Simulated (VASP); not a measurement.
# Be3Te4 (Im-3m) in VASP: a series of runs

The runs below take Be3Te4 through relaxation of cell and atoms, single point, with PBE.

Everything below comes from runs of VASP 6.6.1. Logs are shortened: lines on timing, memory, paths and dates and some standing lists are left out, and cuts for length are marked.

### Step 1. The cell of the first run

It takes space group Im-3m (No. 229, cubic). The conventional cell has a = 7.294 Å, b = 7.294 Å, c = 7.294 Å, α = 90.00°, β = 90.00°, γ = 90.00°. Be (site symmetry 4/mmm) has 8 Te at 3.16 Å and 4 Be at 3.65 Å within 4.2 Å. Within 4.2 Å of Te (site symmetry -3m) lie 6 Be at 3.16 Å and 6 Te at 3.65 Å.

The cell was generated, and may not be a known phase.

### Step 2. Relaxation of cell and atoms, PBE

Input file INCAR:

```
PREC = Accurate
ENCUT = 600
EDIFF = 1E-7
ISMEAR = 0
SIGMA = 0.2
LREAL = F
LASPH = T
NELM = 120
ALGO = Normal
ISIF = 3
LWAVE = F
LCHARG = F
GGA = PE
IBRION = 2
NSW = 36
EDIFFG = -0.08
GGA_COMPAT = F
NELMIN = 4
```

Input file KPOINTS:

```
regular mesh
0
Gamma
  3 3 3
```

Input file POSCAR:

```
Be3Te4
1.0
   -3.6470986200      3.6470986200      3.6470986200
    3.6470986200     -3.6470986200      3.6470986200
    3.6470986200      3.6470986200     -3.6470986200
Be Te
3 4
Direct
    0.0000000000      0.5000000000      0.5000000000
    0.5000000000      0.0000000000      0.5000000000
    0.5000000000      0.5000000000      0.0000000000
    0.5000000000      0.5000000000      0.5000000000
    0.0000000000      0.0000000000      0.5000000000
    0.0000000000      0.5000000000      0.0000000000
    0.5000000000      0.0000000000      0.0000000000
```

Potentials or basis: VASP PAW PBE potentials, release 64 (Be, Te).

Command:

```sh
cat potpaw_PBE.64/Be/POTCAR potpaw_PBE.64/Te/POTCAR > POTCAR
mpirun -np 1 vasp_std > vasp.out
```

OUTCAR:

```text
PREC = Accurate
   ENCUT = 600
   EDIFF = 1E-7
   ISMEAR = 0
   LREAL = F
   LASPH = T
   NELM = 120
   ISIF = 3
   GGA = PE
   IBRION = 2
   NSW = 36
   EDIFFG = -0.08
   NELMIN = 4

 ion  position               nearest neighbor table
   1  0.000  0.500  0.500-
   2  0.500  0.000  0.500-
   3  0.500  0.500  0.000-
   4  0.500  0.500  0.500-   5 3.65   6 3.65   7 3.65   7 3.65   6 3.65   5 3.65
   5  0.000  0.000  0.500-   4 3.65   6 3.65   7 3.65   6 3.65   7 3.65   4 3.65
   6  0.000  0.500  0.000-   4 3.65   5 3.65   7 3.65   5 3.65   4 3.65   7 3.65
   7  0.500  0.000  0.000-   4 3.65   5 3.65   6 3.65   4 3.65   5 3.65   6 3.65

  LATTYP: Found a body centered cubic cell.
 ALAT       =     7.2941972400

  Lattice vectors:

 A1 = (  -3.6470986200,   3.6470986200,   3.6470986200)
 A2 = (   3.6470986200,  -3.6470986200,   3.6470986200)
 A3 = (   3.6470986200,   3.6470986200,  -3.6470986200)

Analysis of symmetry for initial positions (statically):
=====================================================================
 Subroutine PRICEL returns:
 Original cell was already a primitive cell.

 Routine SETGRP: Setting up the symmetry group for a
 body centered cubic supercell.

 Subroutine GETGRP returns: Found 48 space group operations
 (whereof 48 operations were pure point group operations)
 out of a pool of 48 trial point group operations.

The static configuration has the point symmetry O_h .

Analysis of symmetry for dynamics (positions and initial velocities):
=====================================================================
 Subroutine PRICEL returns:
 Original cell was already a primitive cell.

 Routine SETGRP: Setting up the symmetry group for a
 body centered cubic supercell.

 Subroutine GETGRP returns: Found 48 space group operations
 (whereof 48 operations were pure point group operations)
 out of a pool of 48 trial point group operations.

The dynamic configuration has the point symmetry O_h .

 Subroutine INISYM returns: Found 48 space group operations
 (whereof 48 operations are pure point group operations),
 and found     1 'primitive' translations

----------------------------------------------------------------------------------------

                                     Primitive cell

  volume of cell :     194.0450

  direct lattice vectors                    reciprocal lattice vectors
    -3.647098620  3.647098620  3.647098620     0.000000000  0.137095278  0.137095278
     3.647098620 -3.647098620  3.647098620     0.137095278  0.000000000  0.137095278
     3.647098620  3.647098620 -3.647098620     0.137095278  0.137095278  0.000000000

  length of vectors
     6.316960110  6.316960110  6.316960110     0.193882002  0.193882002  0.193882002

  position of ions in fractional coordinates (direct lattice)
     0.000000000  0.500000000  0.500000000
     0.500000000  0.000000000  0.500000000
     0.500000000  0.500000000  0.000000000
     0.500000000  0.500000000  0.500000000
     0.000000000  0.000000000  0.500000000
     0.000000000  0.500000000  0.000000000
     0.500000000  0.000000000  0.000000000

  ion indices of the primitive-cell ions
   primitive index   ion index
                 1           1
                 2           2
                 3           3
                 4           4
                 5           5
                 6           6
                 7           7

----------------------------------------------------------------------------------------

 KPOINTS: regular mesh

Automatic generation of k-mesh.
 Grid dimensions read from file:
 generate k-points for:    3    3    3

 Generating k-lattice:

  Cartesian coordinates                     Fractional coordinates (reciprocal lattice)
     0.000000000  0.045698426  0.045698426     0.333333333  0.000000000  0.000000000
     0.045698426  0.000000000  0.045698426     0.000000000  0.333333333  0.000000000
     0.045698426  0.045698426  0.000000000     0.000000000  0.000000000  0.333333333

  Length of vectors
     0.064627334  0.064627334  0.064627334

  Shift w.r.t. Gamma in fractional coordinates (k-lattice)
     0.000000000  0.000000000  0.000000000

 Subroutine IBZKPT returns following result:
 ===========================================

 Found      4 irreducible k-points:

 Following reciprocal coordinates:
            Coordinates               Weight
  0.000000  0.000000  0.000000      1.000000
  0.333333  0.000000  0.000000     12.000000
  0.333333  0.333333  0.000000      8.000000
 -0.333333  0.333333  0.333333      6.000000
   k-points           NKPTS =      4   k-points in BZ     NKDIM =      4   number of bands    NBANDS=     19
   number of dos      NEDOS =    301   number of ions     NIONS =      7
   total plane-waves  NPLWV = 125000
   dimension x,y,z NGX =    50 NGY =   50 NGZ =   50
   dimension x,y,z NGXF=   100 NGYF=  100 NGZF=  100
   ions per type =               3   4
   NGX,Y,Z   is equivalent  to a cutoff of  13.16, 13.16, 13.16 a.u.
   NGXF,Y,Z  is equivalent  to a cutoff of  26.32, 26.32, 26.32 a.u.
 SYSTEM =  unknown system
   PREC   = accura    normal or accurate (medium, high low for compatibility)
   ISTART =      0    job   : 0-new  1-cont  2-samecut
   ICHARG =      2    charge: 1-file 2-atom 10-const
   ISPIN  =      1    spin polarized calculation?
   LNONCOLLINEAR =      F non collinear calculations
   LSORBIT =      F    spin-orbit coupling
   LASPH  =      T    aspherical Exc in radial PAW
   ENCUT  =  600.0 eV  44.10 Ry    6.64 a.u.  12.62 12.62 12.62*2*pi/ulx,y,z
   NELM   =    120;   NELMIN=  4; NELMDL= -5     # of ELM steps
   EDIFF  = 0.1E-06   stopping-criterion for ELM
   LREAL  =      F    real-space projection
   EDIFFG = -.8E-01   stopping-criterion for IOM
   NSW    =     36    number of steps for IOM
   IBRION =      2    ionic relax: 0-MD 1-quasi-New 2-CG
   NFREE  =      1    steps in history (QN), initial steepest desc. (CG)
   ISIF   =      3    stress and relaxation
   ISYM   =      2    0-nonsym 1-usesym 2-fastsym
   POTIM  = 0.5000    time-step for ionic-motion
   TEBEG  =    0.0;   TEEND  =   0.0 temperature during run
   PSTRESS=    0.0 pullay stress
   NELECT =      30.0000    total number of electrons
   NUPDOWN=      -1.0000    fix difference up-down
   EMIN   =  10.00;   EMAX   =-10.00  energy-range for DOS
   EFERMI =   0.00;   METHOD = LEGACY
   ISMEAR =     0;   SIGMA  =   0.20  broadening in eV -4-tet -1-fermi 0-gaus
   EFERMI_NEDOS =   21; number of points for ismear=-14 and -15
   IALGO  =     38    algorithm
   IMIX   =      4    mixing-type and parameters
     AMIX     =   0.40;   BMIX     =  1.00
     AMIX_MAG =   1.60;   BMIX_MAG =  1.00
  volume/ion in A,a.u.               =      27.72       187.07
  Fermi-wavevector in a.u.,A,eV,Ry     =   0.878647  1.660402 10.503976  0.772020
  Thomas-Fermi vector in A             =   1.998762
   LORBIT       =      0    0 simple, 1 ext, 2 COOP (PROOUT), +10 PAW based schemes
   GGA     = PE    functional components
   LHFCALC =     F    Hartree Fock is set to
   AEXX    =    0.0000 exact exchange contribution
   IVDW    =     0    specifies the selected vdW correction
   LEPSILON=     F    determine dielectric tensor
   LRPA    =     F    only Hartree local field effects (RPA)
 conjugate gradient relaxation of ions
 non-spin polarized calculation
 Gauss-broadening in eV      SIGMA  =   0.20
  energy-cutoff  :      600.00
  volume of cell :      194.05
 maximum number of plane-waves:      6531
 NGX is ok and might be reduce to    50

--------------------------------------- Ionic step        1  -------------------------------------------

 number of electron      29.9999998 magnetization

 Free energy of the ion-electron system (eV)
  ---------------------------------------------------
  ext. energy  EPLUGINS =         0.00000000
  ---------------------------------------------------
  free energy    TOTEN  =       -17.91896020 eV

  energy without entropy =      -17.78476439  energy(sigma->0) =      -17.85186230

 E-fermi :   4.3286     XC(G=0):  -8.7956

 val. band max:        4.2229650694   @ k =   0.3333   0.0000   0.0000
 cond. band min:       4.3680284006   @ k =   0.3333   0.0000   0.0000
 fundamental gap:      0.1450633312
 Fermi energy:         4.3285567002

 k-point     1 :       0.0000    0.0000    0.0000
  band No.  band energies     occupation
      1      -7.7165      2.00000
      2      -5.8448      2.00000
      3      -5.8448      2.00000
      4      -5.8448      2.00000
      5       0.0310      2.00000
      6       0.0310      2.00000
[... 11 lines left out ...]
     18       5.7301      0.00000
     19       5.9880      0.00000

 k-point     2 :       0.3333    0.0000    0.0000
  band No.  band energies     occupation
      1      -7.3261      2.00000
      2      -6.4029      2.00000
      3      -5.9554      2.00000
      4      -5.9273      2.00000
      5      -0.1150      2.00000
      6      -0.0934      2.00000
[... 118 lines left out ...]
 POSITION                                       TOTAL-FORCE (eV/Angst)
 -----------------------------------------------------------------------------------
      0.00000      3.38881      3.38881         0.000000      0.000000     -0.000000
      0.00000      3.38881      0.00000         0.000000     -0.000000      0.000000
      0.00000      0.00000      3.38881         0.000000     -0.000000      0.000000
      1.69441      1.69441      1.69441        -0.000000     -0.000000     -0.000000
      1.69441      1.69441      5.08322        -0.000000      0.000000      0.000000
      1.69441     -1.69441      1.69441         0.000000     -0.000000      0.000000
     -1.69441      1.69441      1.69441         0.000000      0.000000     -0.000000
 -----------------------------------------------------------------------------------
    total drift:                                0.000000      0.000000     -0.000000

  FREE ENERGIE OF THE ION-ELECTRON SYSTEM (eV)
  ---------------------------------------------------
  free  energy   TOTEN  =       -19.3619437471 eV

  energy  without entropy=      -19.2239641328  energy(sigma->0) =      -19.29295394

--------------------------------------- Ionic step        3  -------------------------------------------

 number of electron      29.9999998 magnetization

 Free energy of the ion-electron system (eV)
  ---------------------------------------------------
  ext. energy  EPLUGINS =         0.00000000
  ---------------------------------------------------
  free energy    TOTEN  =       -19.40443860 eV

  energy without entropy =      -19.26957690  energy(sigma->0) =      -19.33700775

 E-fermi :   7.1302     XC(G=0):  -9.8205

 val. band max:        7.1044815810   @ k =   0.3333   0.0000   0.0000
 cond. band min:       7.2875819594   @ k =   0.3333   0.0000   0.0000
 fundamental gap:      0.1831003783
 Fermi energy:         7.1301895733

 k-point     1 :       0.0000    0.0000    0.0000
  band No.  band energies     occupation
      1      -6.5553      2.00000
      2      -3.4077      2.00000
      3      -3.4077      2.00000
      4      -3.4077      2.00000
      5       1.3869      2.00000
      6       1.3869      2.00000
[... 11 lines left out ...]
     18       9.5096      0.00000
     19       9.8069      0.00000

 k-point     2 :       0.3333    0.0000    0.0000
  band No.  band energies     occupation
      1      -5.9797      2.00000
      2      -4.4877      2.00000
      3      -3.6990      2.00000
      4      -3.6283      2.00000
      5       1.3094      2.00000
      6       1.3805      2.00000
[... 68 lines left out ...]
 VOLUME and BASIS-vectors are now :
 -----------------------------------------------------------------------------
  energy-cutoff  :      600.00
  volume of cell :      149.96
      direct lattice vectors                 reciprocal lattice vectors
    -3.346857181  3.346857181  3.346857181     0.000000000  0.149393886  0.149393886
     3.346857181 -3.346857181  3.346857181     0.149393886  0.000000000  0.149393886
     3.346857181  3.346857181 -3.346857181     0.149393886  0.149393886  0.000000000

 POSITION                                       TOTAL-FORCE (eV/Angst)
 -----------------------------------------------------------------------------------
      3.34686      0.00000      0.00000         0.000000      0.000000     -0.000000
      0.00000      3.34686      0.00000         0.000000      0.000000     -0.000000
      0.00000      0.00000      3.34686         0.000000      0.000000     -0.000000
      1.67343      1.67343      1.67343        -0.000000      0.000000     -0.000000
      1.67343      1.67343     -1.67343         0.000000     -0.000000      0.000000
      1.67343     -1.67343      1.67343         0.000000     -0.000000     -0.000000
     -1.67343      1.67343      1.67343         0.000000      0.000000      0.000000
 -----------------------------------------------------------------------------------
    total drift:                                0.000000     -0.000000      0.000000

  FREE ENERGIE OF THE ION-ELECTRON SYSTEM (eV)
  ---------------------------------------------------
  free  energy   TOTEN  =       -19.4044386020 eV

  energy  without entropy=      -19.2695768982  energy(sigma->0) =      -19.33700775

 reached required accuracy - stopping structural energy minimisation
```

It took 1.7 min on 1 thread of Intel Xeon 8481C, shared host; peak memory 0.36 GiB.

Results:

```
Free energy                           : -19.4044 eV
Relaxed volume                        : 21.42 Å³/atom
Relaxed cell                          : a = 5.797 Å, b = 5.797 Å, c = 5.797 Å, α = 109.47°, β = 109.47°, γ = 109.47°
Space group after relaxing (to 0.1 Å) : Im-3m (No. 229)
Energy gained by relaxing             : 212.2 meV/atom
Ionic steps                           : 3
Pressure after relaxing               : -0.2 GPa
Band gap on the k mesh                : zero (bands 15 and 16 overlap by 1.66 eV)
```

The path:
```tsv
step	energy change (eV)	largest force (eV/Å)	pressure (GPa)	volume (Å³)
1	0.0000	0.0000	-8.48	194.05
2	-1.4430	0.0000	-2.11	155.67
3	-1.4855	0.0000	-0.21	149.96
```

Final structure:
```yaml
crystal:
  lattice:
    - [-3.34686, 3.34686, 3.34686]
    - [3.34686, -3.34686, 3.34686]
    - [3.34686, 3.34686, -3.34686]
  atoms:
    - { symbol: Be, position: [0.00000, 0.50000, 0.50000] }
    - { symbol: Be, position: [0.50000, 0.00000, 0.50000] }
    - { symbol: Be, position: [0.50000, 0.50000, 0.00000] }
    - { symbol: Te, position: [0.50000, 0.50000, 0.50000] }
    - { symbol: Te, position: [0.00000, 0.00000, 0.50000] }
    - { symbol: Te, position: [0.00000, 0.50000, 0.00000] }
    - { symbol: Te, position: [0.50000, 0.00000, 0.00000] }
```

Levels at points of the mesh, in eV from the Fermi level:
```tsv
k point	band 13	band 14	band 15	band 16	band 17	band 18	band 19
(0.00, 0.00, 0.00)	-0.56	-0.56	-0.56	-0.36	2.38	2.38	2.68
```

Caveat: the k points lie up to 0.44 Å⁻¹ apart in the final cell, too coarse for converged energies and pressures of a metal; the volume moved by over 15 % at a fixed basis, so the end points are rough; spin-orbit coupling is left out, which moves the levels of the heavy elements.

### Step 3. Single point, PBE

This run uses another cell than the first one, of 21.53 Å³/atom.

Input file INCAR:

```
  ALGO = Normal
  EDIFF = 1E-6
  ENCUT = 600
  GGA = PE
  GGA_COMPAT = F
  ISIF = 2
  ISMEAR = 0
  LASPH = T
  LCHARG = F
  LREAL = F
  LWAVE = F
  NBANDS = 24
  NELM = 120
  PREC = Accurate
  SIGMA = 0.2
```

Input file KPOINTS:

```
k-points
0
Gamma
  3 3 3
```

Edit POSCAR of step 2 so:

```diff
@@ -2,5 +2,5 @@
 1.0
-   -3.6470986200      3.6470986200      3.6470986200
-    3.6470986200     -3.6470986200      3.6470986200
-    3.6470986200      3.6470986200     -3.6470986200
+   -3.3526244913      3.3526244913      3.3526244913
+    3.3526244913     -3.3526244913      3.3526244913
+    3.3526244913      3.3526244913     -3.3526244913
 Be Te
```

Potentials or basis: VASP PAW PBE potentials, release 64 (Be, Te).

Command:

```sh
cat potpaw_PBE.64/Be/POTCAR potpaw_PBE.64/Te/POTCAR > POTCAR
mpirun -np 1 vasp_std > vasp.out
```

OUTCAR:

```text
EDIFF = 1E-6
   ENCUT = 600
   GGA = PE
   ISIF = 2
   ISMEAR = 0
   LASPH = T
   LREAL = F
   NELM = 120
   PREC = Accurate

 ion  position               nearest neighbor table
   1  0.000  0.500  0.500-   4 2.90   5 2.90   6 2.90   7 2.90   6 2.90   5 2.90   4 2.90   7 2.90

   2  0.500  0.000  0.500-   4 2.90   5 2.90   6 2.90   7 2.90   7 2.90   4 2.90   5 2.90   6 2.90

   3  0.500  0.500  0.000-   4 2.90   5 2.90   6 2.90   7 2.90   4 2.90   7 2.90   6 2.90   5 2.90

[... 303 lines left out ...]
  Total       -0.4581578     -0.4581578     -0.4581578     -0.0000000     -0.0000000      0.0000000
  in kB       -4.8697979     -4.8697979     -4.8697979     -0.0000000     -0.0000000      0.0000000
  external PRESSURE =      -4.8697979 kB  Pullay stress =       0.0000000 kB

 VOLUME and BASIS-vectors are now :
 -----------------------------------------------------------------------------
  energy-cutoff  :      600.00
  volume of cell :      150.74
      direct lattice vectors                 reciprocal lattice vectors
    -3.352624491  3.352624491  3.352624491     0.000000000  0.149136893  0.149136893
     3.352624491 -3.352624491  3.352624491     0.149136893  0.000000000  0.149136893
     3.352624491  3.352624491 -3.352624491     0.149136893  0.149136893  0.000000000

 POSITION                                       TOTAL-FORCE (eV/Angst)
 -----------------------------------------------------------------------------------
      3.35262      0.00000      0.00000        -0.000000      0.000000     -0.000000
      0.00000      3.35262      0.00000        -0.000000     -0.000000      0.000000
      0.00000      0.00000      3.35262        -0.000000      0.000000     -0.000000
      1.67631      1.67631      1.67631         0.000000      0.000000      0.000000
      1.67631      1.67631     -1.67631         0.000000      0.000000     -0.000000
      1.67631     -1.67631      1.67631         0.000000     -0.000000      0.000000
     -1.67631      1.67631      1.67631         0.000000     -0.000000     -0.000000
 -----------------------------------------------------------------------------------
    total drift:                                0.000000      0.000000     -0.000000

  FREE ENERGIE OF THE ION-ELECTRON SYSTEM (eV)
  ---------------------------------------------------
  free  energy   TOTEN  =       -19.4018899514 eV

  energy  without entropy=      -19.2664088386  energy(sigma->0) =      -19.33414940
```

OSZICAR:

```text
N       E                     dE             d eps       ncg     rms          rms(c)
DAV:   1     0.121189326857E+03    0.12119E+03   -0.12194E+04   192   0.115E+03
DAV:   2    -0.790888282255E+01   -0.12910E+03   -0.11999E+03   224   0.172E+02
DAV:   3    -0.191253340664E+02   -0.11216E+02   -0.10813E+02   256   0.551E+01
DAV:   4    -0.194694572849E+02   -0.34412E+00   -0.34322E+00   248   0.108E+01
DAV:   5    -0.194786334456E+02   -0.91762E-02   -0.91752E-02   272   0.178E+00    0.165E+01
DAV:   6    -0.194013188476E+02    0.77315E-01   -0.14352E-01   248   0.138E+00    0.100E+01
DAV:   7    -0.194031007847E+02   -0.17819E-02   -0.59824E-02   248   0.933E-01    0.149E+00
DAV:   8    -0.194018499244E+02    0.12509E-02   -0.82049E-03   248   0.450E-01    0.291E-01
DAV:   9    -0.194018671248E+02   -0.17200E-04   -0.47783E-04   248   0.110E-01    0.768E-02
DAV:  10    -0.194018809684E+02   -0.13844E-04   -0.63427E-05   256   0.369E-02    0.156E-02
DAV:  11    -0.194018888447E+02   -0.78763E-05   -0.13174E-05   240   0.159E-02    0.198E-02
DAV:  12    -0.194018900760E+02   -0.12312E-05   -0.26084E-06   232   0.647E-03    0.837E-03
DAV:  13    -0.194018899514E+02    0.12452E-06   -0.12033E-07   192   0.181E-03
   1 F= -.19401890E+02 E0= -.19334149E+02  d E =-.135481E+00
```

It took 32 s on 1 thread of AMD EPYC (Zen 3), shared host; peak memory 0.27 GiB.

What came out:

```yaml
Free_energy: -19.4019 eV
Pressure: -0.5 GPa
Band_gap_on_the_k_mesh: zero (bands 15 and 16 overlap by 1.66 eV)
```

Caveat: the k points lie up to 0.44 Å⁻¹ apart, too coarse for converged energies and pressures of a metal; spin-orbit coupling is left out, which moves the levels of the heavy elements.

The gap in the log of VASP goes by the Fermi energy; the results here count the filled bands.